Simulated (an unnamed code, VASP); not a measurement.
**LiH: VASP beside the unnamed code**

INCAR

```
PREC = Accurate ; ENCUT = 750
EDIFF = 1E-7 ; ISMEAR = 0
SIGMA = 0.02 ; LREAL = False
LASPH = True ; NELM = 120
ALGO = Normal ; ISIF = 3
LWAVE = False ; LCHARG = False
GGA = PE ; IBRION = 2
NSW = 80 ; EDIFFG = -0.015
GGA_COMPAT = False ; NELMIN = 4
```

The input KPOINTS:

```
Automatic mesh
0
Gamma
  6 6 6
```

POSCAR

```
LiH
1.0
    0.0000000000     -2.5073220994      2.5073220994
   -2.5073220994      2.5073220994      0.0000000000
   -2.5073220994     -2.5073220994     -2.5073220994
Li H
3 3
Direct
    0.6666666667      0.3333333333      0.6666666667
    0.3333333333      0.6666666667      0.3333333333
    1.0000000000      1.0000000000      1.0000000000
    0.6666666667      0.3333333333      0.1666666667
    0.3333333333      0.6666666667      0.8333333333
    0.0000000000      0.0000000000      0.5000000000
```

Input for the unnamed code:

```yaml
crystal:
  lattice:
    - [0.0, -2.5073220994, 2.5073220994]
    - [-2.5073220994, 2.5073220994, 0.0]
    - [-2.5073220994, -2.5073220994, -2.5073220994]
  atoms:
    - { symbol: Li, position: [0.6666666667, 0.3333333333, 0.6666666667] }
    - { symbol: Li, position: [0.3333333333, 0.6666666667, 0.3333333333] }
    - { symbol: Li, position: [1.0, 1.0, 1.0] }
    - { symbol: H, position: [0.6666666667, 0.3333333333, 0.1666666667] }
    - { symbol: H, position: [0.3333333333, 0.6666666667, 0.8333333333] }
    - { symbol: H, position: [0.0, 0.0, 0.5] }
basis:
  ecutwfc: 420
kpoints:
  mp_grid: { grid: [6, 6, 6] }
hamiltonian:
  xc: pbe
scf:
  occupations: { method: gaussian, width: 0.02 }
output:
  forces: true
  stress: true
  eigenvalues: true
relax:
  adjacent_minimum: "off"
  f_tol: 0.015
  max_steps: 60
  cell: { stress_tol: 0.15 }
```

Alike in both runs: task relaxation of cell and atoms; functional PBE; k mesh 6 × 6 × 6; occupations gaussian, width 0.02 eV; no spin polarisation.

```csv
,VASP,unnamed code
version,VASP 6.6.1,unnamed code
potentials or method,"VASP PAW PBE potentials, release 64 (Li_sv, H), cutoff 750 eV","scalar-relativistic, plane waves, PAW"
valence electrons in the cell,12,12
```

```tsv
	VASP	unnamed code	unnamed code less VASP
gap on the k mesh at the Fermi level, each at its own relaxed structure (eV)	0.72	0.71	-0.007
relaxed volume (Å³/atom)	7.88	7.88	0.000
relaxed cell length with the largest relative difference (Å)	3.546	3.546	0.0000
```

Noted on VASP's run: the relaxation stopped at its first step, so nothing moved.

Run times:

|  | VASP | unnamed code |
| --- | --- | --- |
| wall time | not given | 2.4 s |
| run on | 1 core | 1 thread |
| processor | Intel Xeon 8259CL | Arm Neoverse V1 |
| launch command | `mpirun -np 1 vasp_std > vasp.out` | `dft run input.yaml --threads 1 --pin off --max-ram 2560MiB --backend cpu --events-out ev --progress --plain --runs-dir out` |

Each time is that of a single run on a shared host, so it is rough. The unnamed code's time covers its whole relaxation, of 2 steps. The unnamed code was a development build. These times show the scale of the cost.
